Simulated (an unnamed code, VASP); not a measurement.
**One calculation of CrCo, two programs**

```
Cr Co
1.0
     0.00000    2.51211    2.51211
     2.51211    0.00000    2.51211
     2.51211    2.51211    0.00000
Cr Co
1 1
Direct
  0.00000 0.00000 0.00000
  0.25000 0.25000 0.25000
```

Change from the starting cell: species swapped into the TiB type (F-43m, No. 216).

Alike in both runs: functional PBE; k mesh 20 × 20 × 20; occupations gaussian, width 0.1 eV; collinear spin.

The unnamed code relaxed the structure, and its values are those at the end. VASP's run is a single point on that final structure, the one shown.

```csv
,VASP,unnamed code
version,VASP 6.6.1,unnamed code
potentials or method,"VASP PAW PBE potentials, release 64 (Cr_pv, Co)","scalar-relativistic, plane waves, PAW"
plane-wave cutoff (eV),520,420
valence electrons in the cell,21,31
```

The unnamed code gave:

| Item | Value |
| --- | --- |
| gap on the k mesh at the Fermi level (eV) | none |
| pressure (GPa) | 0.0 |
| net moment per atom (μB) | 0.51 |
| size of the moment on the site where the two differ most (μB) | 1.19 |

Problem. Which values does VASP return?

Solution. gap on the k mesh at the Fermi level (eV): none; pressure (GPa): -0.2; net moment per atom (μB): 0.52; size of the moment on the site where the two differ most (μB): 1.37.

Site moments also hang on the region over which each program counts them. A gap of «none» marks a metal or a gap that the smearing closes. VASP's potentials hold 21 valence electrons a cell and the unnamed code's 31, so a difference there can come from the potentials and not from the codes.

How long it took:

- unnamed code: 169 s of wall time on 1 thread of an Intel Xeon Platinum 8259CL (Skylake/Cascade Lake), started by `dft run input.yaml --threads 1 --pin off --max-ram 2560MiB --backend cpu --events-out ev --progress --plain --runs-dir out`.

Each time is that of a single run on a host shared with other jobs, which can slow it. The unnamed code's time covers its whole relaxation, of 2 steps. The unnamed code was a development build. These times show the scale of the cost.
